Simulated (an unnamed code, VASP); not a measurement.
## AlN: VASP beside the unnamed code

INCAR

```
PREC     = Accurate       # precision mode
ENCUT    = 520            # plane-wave cutoff, eV
EDIFF    = 1E-7           # SCF threshold, eV
ISMEAR   = 0              # smearing method
SIGMA    = 0.05           # smearing width, eV
LREAL    = False          # projectors in reciprocal space
LASPH    = True           # aspherical terms in the spheres
NELM     = 80             # most SCF steps
ALGO     = Normal         # electronic algorithm
ISIF     = 2              # what is computed and relaxed
LWAVE    = False          # write WAVECAR
LCHARG   = True           # write CHGCAR
GGA      = PS             # functional
LELF     = True           # ELF
LVHAR    = True         
NBANDS   = 26             # bands
```

Contents of KPOINTS:

```
Automatic mesh
0
Gamma
  8 8 8
```

Contents of POSCAR:

```
AlN
1.0
   -3.1135599857      0.0000000000      0.0000000000
    0.0000000000      5.3928440876      0.0000000000
    1.5567799928     -2.6964220438     -4.9833504711
Al N
4 4
Direct
    1.0162060249      0.3265624247      0.9984958893
    0.5162060249      0.8265624247      0.9984958893
    0.2322898644      0.9219334646      0.4984958893
    0.7322898644      0.4219334646      0.4984958893
    0.7930992488      0.1286024475      0.6164985473
    0.2930992488      0.6286024475      0.6164985473
    0.0733992985      0.7378960998      0.1164985473
    0.5733992985      0.2378960998      0.1164985473
```

Input for the unnamed code:

```yaml
crystal:
  lattice:
    - [-3.1135599857, 0.0, 0.0]
    - [0.0, 5.3928440876, 0.0]
    - [1.5567799928, -2.6964220438, -4.9833504711]
  atoms:
    - { symbol: Al, position: [1.0162060249, 0.3265624247, 0.9984958893] }
    - { symbol: Al, position: [0.5162060249, 0.8265624247, 0.9984958893] }
    - { symbol: Al, position: [0.2322898644, 0.9219334646, 0.4984958893] }
    - { symbol: Al, position: [0.7322898644, 0.4219334646, 0.4984958893] }
    - { symbol: "N", position: [0.7930992488, 0.1286024475, 0.6164985473] }
    - { symbol: "N", position: [0.2930992488, 0.6286024475, 0.6164985473] }
    - { symbol: "N", position: [0.0733992985, 0.7378960998, 0.1164985473] }
    - { symbol: "N", position: [0.5733992985, 0.2378960998, 0.1164985473] }
basis:
  ecutwfc: 520.0
kpoints:
  mp_grid: { grid: [8, 8, 8] }
hamiltonian:
  xc: pbesol
  pseudopotentials: { kind: paw, paw: { folder: soft_1 } }
scf:
  occupations: { method: gaussian, width: 0.05 }
output:
  forces: true
  stress: true
  eigenvalues: true
```

Change from the starting cell: mode 4 frozen in at -0.053 Å and mode 15 at -0.070 Å (largest displacements).

Alike in both runs: task single point; functional PBEsol; k mesh 8 × 8 × 8; occupations gaussian, width 0.05 eV; no spin polarisation.

|  | VASP | unnamed code |
| --- | --- | --- |
| version | VASP 6.6.1 | unnamed code |
| potentials or method | VASP PAW PBE potentials, release 64 (Al, N) | scalar-relativistic, plane waves, PAW |
| plane-wave cutoff (eV) | 520 | 520 |
| valence electrons in the cell | 32 | 32 |

```tsv
	VASP	unnamed code	unnamed code less VASP
gap on the k mesh at the Fermi level (eV)	4.04	4.03	-0.016
least direct gap on the mesh (eV)	4.04	4.03	-0.016
pressure (GPa)	1.3	1.3	-0.03
traceless stress, the component that is largest in VASP (GPa)	7.61	7.50	-0.108
rms of the force components (eV/Å)	0.727	0.721	-0.0063
```

VASP's potentials were made for PBE, not for PBEsol, and the unnamed code warns of the same on its side. Atom by atom the forces differ by 0.006 eV/Å (rms over components).

Run times:

- unnamed code: 15 s of wall time on 2 threads of an Arm Neoverse V1, started by `dft run input.yaml --threads 2 --pin off --max-ram 4096MiB --backend cpu --events-out ev --progress --plain --runs-dir out`.

Each time is that of a single run on a shared host, so it is rough. A run may also have computed things that aren't shown. The unnamed code was a development build. These times show the scale of the cost.
